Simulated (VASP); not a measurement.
Set up this calculation in VASP 6.6.1, as the native input.

- Task: relaxation of cell and atoms
- Functional: PBE
- Potentials or basis: VASP PAW PBE potentials, release 64 (B, Al, P, Ga_d, In_d)
- Cutoff: 560 eV
- k mesh: 2 × 2 × 2, shifted
- Occupations: gaussian, width 0.1 eV
- Spin: no spin polarisation
- Dipole correction: no
- Further INCAR settings: LREAL = Auto; ALGO = Normal; EDIFF = 1e-07; ISYM = -1; IBRION = 2; EDIFFG = -0.04; NSW = 70; ISIF = 3

The structure of Al5In2Ga4BP12 lies in POSCAR:

```
Al5In2Ga4BP12
1.0
   -5.2827549600     -5.2827549600      0.0000000000
    0.0000000000      5.2827549600      5.2827549600
   -5.2827549600      5.2827549600     -5.2827549600
B Al P Ga In
1 5 12 4 2
Direct
    0.3341255718      0.1695837344      0.6699788282
    0.0017463209      0.0022954288      0.9983010255
    0.1650337477      0.3316605963      0.3326250076
    0.9975095365      0.4990088657      0.9997477718
    0.6645582468      0.8337107801      0.3334987394
    0.1648599606      0.8376456345      0.3303751948
    0.3304679934      0.1659972129      0.9169090078
    0.8345035034      0.1670068755      0.9192650513
    0.6663606810      0.3335683878      0.5810831342
    0.1707659561      0.3344354209      0.5825572560
    0.5004276998      0.5024455571      0.2451227296
    0.9954755199      0.4976013073      0.2507895065
    0.3318270439      0.6672927408      0.9135942309
    0.8377071253      0.6683493287      0.9128323706
    0.6657515965      0.8350675625      0.5811239068
    0.1633808160      0.8309860402      0.5823187563
    0.4907360471      0.9960436296      0.2461073357
    0.0000322460      0.0006662521      0.2500046970
    0.4984753345      0.0004076462      0.0000525705
    0.6697455726      0.3349742844      0.3335527001
    0.8345053981      0.6647120639      0.6697471113
    0.3322797250      0.6649700906      0.6667882253
    0.8352433905      0.1718140650      0.6692843532
    0.5002617932      0.4966680867      0.9998255989
```

One way to write it, as run:

INCAR

```
SYSTEM = Al5In2Ga4BP12
PREC = Accurate
ENCUT = 560
EDIFF = 1E-7
ISMEAR = 0
SIGMA = 0.1
LREAL = Auto
LASPH = .True.
NELM = 120
ALGO = Normal
ISIF = 3
LWAVE = .False.
LCHARG = .False.
GGA = PE
IBRION = 2
NSW = 70
EDIFFG = -0.04
ISYM = -1
GGA_COMPAT = .False.
NELMIN = 4
KPAR = 1
```

KPOINTS

```
explicit points
4
Reciprocal
  0.25000000   0.25000000   0.25000000 2
  0.25000000   0.25000000   0.75000000 2
  0.25000000   0.75000000   0.25000000 2
  0.25000000   0.75000000   0.75000000 2
```

Potentials or basis: VASP PAW PBE potentials, release 64 (B, Al, P, Ga_d, In_d).

Command:

```sh
$ cat potpaw_PBE.64/B/POTCAR potpaw_PBE.64/Al/POTCAR potpaw_PBE.64/P/POTCAR potpaw_PBE.64/Ga_d/POTCAR potpaw_PBE.64/In_d/POTCAR > POTCAR
$ mpirun -np 4 vasp_std > vasp.out
```

It gave:

```json
{"Relaxed volume": "20.78 Å³/atom", "Relaxed cell": "a = 7.760 Å, b = 7.742 Å, c = 9.531 Å, α = 90.13°, β = 89.67°, γ = 119.44°", "Space group after relaxing (to 0.1 Å)": "P1 (No. 1)", "Energy gained by relaxing": "216.4 meV/atom", "Ionic steps": "17", "Pressure after relaxing": "0.0 GPa", "Largest force after relaxing": "0.022 eV/Å", "Band gap on the k mesh": "1.69 eV (least direct gap 1.75 eV)"}
```

Caveat: spin-orbit coupling is left out, which moves the levels of the heavy elements; a shifted mesh leaves out Γ, where band edges can lie.

It took 13 min on 4 MPI ranks on AMD EPYC 9R45 96-Core Processor (Zen 5), with other jobs on the host, peak memory 0.28 GiB a rank.
